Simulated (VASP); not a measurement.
# Ta2B2C3 (R-3m) in VASP: single point with PBE

Aim: the single point of Ta2B2C3 with PBE.

All numbers are computed with VASP 6.6.1; they aren't measurements. Logs are shortened: lines on timing, memory, paths and dates and some standing lists are left out, and cuts for length are marked.

## (1) The cell of the first run

It takes space group R-3m (No. 166, trigonal). Conventional cell: a = 5.012 Å, b = 5.012 Å, c = 9.798 Å, α = 90.00°, β = 90.00°, γ = 120.00°. Ta (site symmetry -3m) has 6 C at 2.18 Å and 2 B at 2.30 Å within 2.9 Å. Ta (site symmetry -3m) has 6 C at 2.51 Å and 8 B at 2.60 to 2.97 Å and 6 Ta at 3.32 Å within 3.4 Å. B (site symmetry 3m) has 3 C at 1.59 Å within 2.1 Å. C (site symmetry 2/m) has 2 B at 1.59 Å and 2 Ta at 2.18 Å within 2.2 Å.

The cell was generated, and may not be a known phase.

## (2) Single point, PBE

Input file INCAR:

```
SYSTEM = Ta2B2C3
PREC = Accurate ; ENCUT = 600
EDIFF = 1E-6 ; ISMEAR = 0
SIGMA = 0.2 ; LREAL = .FALSE.
LASPH = .TRUE. ; NELM = 120
ALGO = Normal ; ISIF = 2
LWAVE = .FALSE. ; LCHARG = .FALSE.
GGA = PE ; NBANDS = 29
GGA_COMPAT = .FALSE.
```

Input file KPOINTS:

```
Automatic mesh
0
G
  4 4 4
  0 0 0
```

Input file POSCAR:

```
Ta2B2C3
1.0
    2.5059176952      1.4467922559      3.2661304777
   -2.5059176952      1.4467922559      3.2661304777
    0.0000000000     -2.8935845118      3.2661304777
Ta B C
2 2 3
Direct
    0.0000000000      0.0000000000      0.0000000000
    0.5000000000      0.5000000000      0.5000000000
    0.7652953989      0.7652953989      0.7652953989
    0.2347046011      0.2347046011      0.2347046011
    0.0000000000      0.0000000000      0.5000000000
    0.0000000000      0.5000000000      0.0000000000
    0.5000000000      0.0000000000      0.0000000000
```

Potentials or basis: VASP PAW PBE potentials, release 64 (Ta_pv, B, C).

Started as:

```bash
$ cat potpaw_PBE.64/Ta_pv/POTCAR potpaw_PBE.64/B/POTCAR potpaw_PBE.64/C/POTCAR > POTCAR
$ mpirun -np 1 vasp_std > vasp.out
```

OUTCAR:

```text
SYSTEM = Ta2B2C3
   PREC = Accurate
   ENCUT = 600
   EDIFF = 1E-6
   ISMEAR = 0
   LREAL = .FALSE.
   LASPH = .TRUE.
   NELM = 120
   ISIF = 2
   GGA = PE

 ion  position               nearest neighbor table
   1  0.000  0.000  0.000-   6 2.18   7 2.18   6 2.18   7 2.18   5 2.18   5 2.18   3 2.30   4 2.30
                             2 3.32   2 3.32   2 3.32   2 3.32   2 3.32   2 3.32
   2  0.500  0.500  0.500-   5 2.51   5 2.51   6 2.51   7 2.51   7 2.51   6 2.51   3 2.60   4 2.60
                             1 3.32   1 3.32   1 3.32   1 3.32   1 3.32   1 3.32
   3  0.765  0.765  0.765-   6 1.59   7 1.59   5 1.59   1 2.30   2 2.60
   4  0.235  0.235  0.235-   6 1.59   7 1.59   5 1.59   1 2.30   2 2.60
   5  0.000  0.000  0.500-   3 1.59   4 1.59   1 2.18   1 2.18   2 2.51   2 2.51
   6  0.000  0.500  0.000-   3 1.59   4 1.59   1 2.18   1 2.18   2 2.51   2 2.51
   7  0.500  0.000  0.000-   3 1.59   4 1.59   1 2.18   1 2.18   2 2.51   2 2.51

  LATTYP: Found a trigonal (rhomboedric) cell.
 ALAT       =     4.3635352209
 COS(alpha) =     0.3403909133

  Lattice vectors:

 A1 = (   2.5059176952,   1.4467922559,   3.2661304777)
 A2 = (  -2.5059176952,   1.4467922559,   3.2661304777)
 A3 = (   0.0000000000,  -2.8935845118,   3.2661304777)

Analysis of symmetry for initial positions (statically):
=====================================================================
 Subroutine PRICEL returns:
 Original cell was already a primitive cell.

 Routine SETGRP: Setting up the symmetry group for a
 trigonal (rhombohedral) supercell.

 Subroutine GETGRP returns: Found 12 space group operations
 (whereof 12 operations were pure point group operations)
 out of a pool of 12 trial point group operations.

The static configuration has the point symmetry D_3d.

Analysis of symmetry for dynamics (positions and initial velocities):
=====================================================================
 Subroutine PRICEL returns:
 Original cell was already a primitive cell.

 Routine SETGRP: Setting up the symmetry group for a
 trigonal (rhombohedral) supercell.

 Subroutine GETGRP returns: Found 12 space group operations
 (whereof 12 operations were pure point group operations)
 out of a pool of 12 trial point group operations.

The dynamic configuration has the point symmetry D_3d.

 Subroutine INISYM returns: Found 12 space group operations
 (whereof 12 operations are pure point group operations),
 and found     1 'primitive' translations

----------------------------------------------------------------------------------------

                                     Primitive cell

  volume of cell :      71.0490

  direct lattice vectors                    reciprocal lattice vectors
     2.505917695  1.446792256  3.266130478     0.199527702  0.115197373  0.102057568
    -2.505917695  1.446792256  3.266130478    -0.199527702  0.115197373  0.102057568
     0.000000000 -2.893584512  3.266130478     0.000000000 -0.230394745  0.102057568

  length of vectors
     4.363535221  4.363535221  4.363535221     0.251987075  0.251987075  0.251987075

  position of ions in fractional coordinates (direct lattice)
     0.000000000  0.000000000  0.000000000
     0.500000000  0.500000000  0.500000000
     0.765295399  0.765295399  0.765295399
     0.234704601  0.234704601  0.234704601
     1.000000000  1.000000000  0.500000000
     0.000000000  0.500000000  1.000000000
     0.500000000  0.000000000  1.000000000

  ion indices of the primitive-cell ions
   primitive index   ion index
                 1           1
                 2           2
                 3           3
                 4           4
                 5           5
                 6           6
                 7           7

----------------------------------------------------------------------------------------

 KPOINTS: Automatic mesh

Automatic generation of k-mesh.
 Grid dimensions read from file:
 generate k-points for:    4    4    4

 Generating k-lattice:

  Cartesian coordinates                     Fractional coordinates (reciprocal lattice)
     0.049881926  0.028799343  0.025514392     0.250000000  0.000000000 -0.000000000
    -0.049881926  0.028799343  0.025514392     0.000000000  0.250000000 -0.000000000
     0.000000000 -0.057598686  0.025514392    -0.000000000 -0.000000000  0.250000000

  Length of vectors
     0.062996769  0.062996769  0.062996769

  Shift w.r.t. Gamma in fractional coordinates (k-lattice)
     0.000000000  0.000000000  0.000000000

 Subroutine IBZKPT returns following result:
 ===========================================

 Found     13 irreducible k-points:

 Following reciprocal coordinates:
            Coordinates               Weight
  0.000000  0.000000  0.000000      1.000000
  0.250000  0.000000  0.000000      6.000000
  0.500000  0.000000  0.000000      3.000000
  0.250000  0.250000  0.000000      6.000000
  0.500000  0.250000  0.000000     12.000000
 -0.250000  0.250000  0.000000      6.000000
  0.500000  0.500000  0.000000      3.000000
  0.250000  0.250000  0.250000      2.000000
  0.500000  0.250000  0.250000      6.000000
 -0.250000  0.250000  0.250000      6.000000
  0.500000  0.500000  0.250000      6.000000
 -0.250000  0.500000  0.250000      6.000000
  0.500000  0.500000  0.500000      1.000000
   k-points           NKPTS =     13   k-points in BZ     NKDIM =     13   number of bands    NBANDS=     29
   number of dos      NEDOS =    301   number of ions     NIONS =      7
   total plane-waves  NPLWV =  46656
   dimension x,y,z NGX =    36 NGY =   36 NGZ =   36
   dimension x,y,z NGXF=    72 NGYF=   72 NGZF=   72
   ions per type =               2   2   3
   NGX,Y,Z   is equivalent  to a cutoff of  13.72, 13.72, 13.72 a.u.
   NGXF,Y,Z  is equivalent  to a cutoff of  27.43, 27.43, 27.43 a.u.
 SYSTEM =  Ta2B2C3
   PREC   = accura    normal or accurate (medium, high low for compatibility)
   ISTART =      0    job   : 0-new  1-cont  2-samecut
   ICHARG =      2    charge: 1-file 2-atom 10-const
   ISPIN  =      1    spin polarized calculation?
   LNONCOLLINEAR =      F non collinear calculations
   LSORBIT =      F    spin-orbit coupling
   LASPH  =      T    aspherical Exc in radial PAW
   ENCUT  =  600.0 eV  44.10 Ry    6.64 a.u.   8.72  8.72  8.72*2*pi/ulx,y,z
   NELM   =    120;   NELMIN=  2; NELMDL= -5     # of ELM steps
   EDIFF  = 0.1E-05   stopping-criterion for ELM
   LREAL  =      F    real-space projection
   EDIFFG = 0.1E-04   stopping-criterion for IOM
   NSW    =      0    number of steps for IOM
   IBRION =     -1    ionic relax: 0-MD 1-quasi-New 2-CG
   NFREE  =      0    steps in history (QN), initial steepest desc. (CG)
   ISIF   =      2    stress and relaxation
   ISYM   =      2    0-nonsym 1-usesym 2-fastsym
   POTIM  = 0.5000    time-step for ionic-motion
   TEBEG  =    0.0;   TEEND  =   0.0 temperature during run
   PSTRESS=    0.0 pullay stress
   NELECT =      40.0000    total number of electrons
   NUPDOWN=      -1.0000    fix difference up-down
   EMIN   =  10.00;   EMAX   =-10.00  energy-range for DOS
   EFERMI =   0.00;   METHOD = LEGACY
   ISMEAR =     0;   SIGMA  =   0.20  broadening in eV -4-tet -1-fermi 0-gaus
   EFERMI_NEDOS =   21; number of points for ismear=-14 and -15
   IALGO  =     38    algorithm
   IMIX   =      4    mixing-type and parameters
     AMIX     =   0.40;   BMIX     =  1.00
     AMIX_MAG =   1.60;   BMIX_MAG =  1.00
  volume/ion in A,a.u.               =      10.15        68.49
  Fermi-wavevector in a.u.,A,eV,Ry     =   1.351789  2.554511 24.862382  1.827334
  Thomas-Fermi vector in A             =   2.479182
   LORBIT       =      0    0 simple, 1 ext, 2 COOP (PROOUT), +10 PAW based schemes
   GGA     = PE    functional components
   LHFCALC =     F    Hartree Fock is set to
   AEXX    =    0.0000 exact exchange contribution
   IVDW    =     0    specifies the selected vdW correction
   LEPSILON=     F    determine dielectric tensor
   LRPA    =     F    only Hartree local field effects (RPA)
 non-spin polarized calculation
 Gauss-broadening in eV      SIGMA  =   0.20
  energy-cutoff  :      600.00
  volume of cell :       71.05
 maximum number of plane-waves:      2384
 NGX is ok and might be reduce to    36

 number of electron      40.0000002 magnetization

 Free energy of the ion-electron system (eV)
  ---------------------------------------------------
  ext. energy  EPLUGINS =         0.00000000
  ---------------------------------------------------
  free energy    TOTEN  =       -60.35787606 eV

  energy without entropy =      -60.31778613  energy(sigma->0) =      -60.33783110

 E-fermi :   6.8152     XC(G=0): -12.2996

 val. band max:        6.7409533629   @ k =  -0.2500   0.2500   0.0000
 cond. band min:       7.0093540605   @ k =   0.5000   0.5000   0.2500
 fundamental gap:      0.2684006976
 Fermi energy:         6.8151791469

 k-point     1 :       0.0000    0.0000    0.0000
  band No.  band energies     occupation
      1     -28.5520      2.00000
      2     -28.5520      2.00000
      3     -28.4590      2.00000
      4     -28.3240      2.00000
      5     -28.1839      2.00000
      6     -28.1839      2.00000
[... 21 lines left out ...]
     28      10.8154      0.00000
     29      10.8154      0.00000

 k-point     2 :       0.2500    0.0000    0.0000
  band No.  band energies     occupation
      1     -28.5435      2.00000
      2     -28.5401      2.00000
      3     -28.4536      2.00000
      4     -28.3359      2.00000
      5     -28.2005      2.00000
      6     -28.1963      2.00000
[... 21 lines left out ...]
     28      11.3243      0.00000
     29      11.7367      0.00000

 k-point     3 :       0.5000    0.0000    0.0000
  band No.  band energies     occupation
      1     -28.5341      2.00000
      2     -28.5273      2.00000
      3     -28.4470      2.00000
      4     -28.3491      2.00000
      5     -28.2178      2.00000
      6     -28.2096      2.00000
[... 286 lines left out ...]
      5     -28.1976      2.00000
      6     -28.1671      2.00000
[... 21 lines left out ...]
     28      12.0977      0.00000
     29      13.0428      0.00000

 k-point    13 :       0.5000    0.5000    0.5000
  band No.  band energies     occupation
      1     -28.5312      2.00000
      2     -28.5312      2.00000
      3     -28.4639      2.00000
      4     -28.3583      2.00000
      5     -28.2164      2.00000
      6     -28.2164      2.00000
[... 21 lines left out ...]
     28      10.1471      0.00000
     29      12.2081      0.00000

------------------------ aborting loop because EDIFF is reached ----------------------------------------

  FORCE on cell =-STRESS in cart. coord.  units (eV):
  Direction    XX          YY          ZZ          XY          YZ          ZX
  --------------------------------------------------------------------------------------
  -------------------------------------------------------------------------------------
  Total        0.1425875      0.1425875      0.2089424      0.0000000     -0.0000000      0.0000000
  in kB        3.2153955      3.2153955      4.7117191      0.0000000     -0.0000000      0.0000000
  external PRESSURE =       3.7141700 kB  Pullay stress =       0.0000000 kB

 VOLUME and BASIS-vectors are now :
 -----------------------------------------------------------------------------
  energy-cutoff  :      600.00
  volume of cell :       71.05
      direct lattice vectors                 reciprocal lattice vectors
     2.505917695  1.446792256  3.266130478     0.199527702  0.115197373  0.102057568
    -2.505917695  1.446792256  3.266130478    -0.199527702  0.115197373  0.102057568
     0.000000000 -2.893584512  3.266130478     0.000000000 -0.230394745  0.102057568

 POSITION                                       TOTAL-FORCE (eV/Angst)
 -----------------------------------------------------------------------------------
      0.00000      0.00000      0.00000        -0.000000     -0.000000      0.000000
      0.00000      0.00000      4.89920        -0.000000      0.000000      0.000000
      0.00000      0.00000      7.49866        -0.000000     -0.000000     -0.018485
      0.00000      0.00000      2.29973        -0.000000     -0.000000      0.018485
      0.00000     -1.44679      1.63307         0.000000     -0.000000      0.000000
     -1.25296      0.72340      1.63307         0.000000     -0.000000      0.000000
      1.25296      0.72340      1.63307        -0.000000      0.000000      0.000000
 -----------------------------------------------------------------------------------
    total drift:                                0.000000      0.000000      0.000000

  FREE ENERGIE OF THE ION-ELECTRON SYSTEM (eV)
  ---------------------------------------------------
  free  energy   TOTEN  =       -60.3578760596 eV

  energy  without entropy=      -60.3177861343  energy(sigma->0) =      -60.33783110
```

Wall time 56 s (1 thread of Intel Xeon (Emerald Rapids), shared host); peak memory 0.22 GiB.

Results:

```
Free energy            : -60.3579 eV
Pressure               : 0.4 GPa
Largest force          : 0.018 eV/Å
Band gap on the k mesh : zero (bands 20 and 21 overlap by 1.18 eV)
```

Forces in eV/Å, atoms in the order of the input:
```
Ta   0.000  0.000  0.000
Ta   0.000  0.000  0.000
B    0.000  0.000 -0.018
B    0.000  0.000  0.018
C    0.000  0.000  0.000
C    0.000  0.000  0.000
C    0.000  0.000  0.000
```

Caveat: the k points lie up to 0.40 Å⁻¹ apart, too coarse for converged energies and pressures of a metal; spin-orbit coupling is left out, which moves the levels of the heavy elements.

The gap in the log of VASP goes by the Fermi energy; the results here count the filled bands.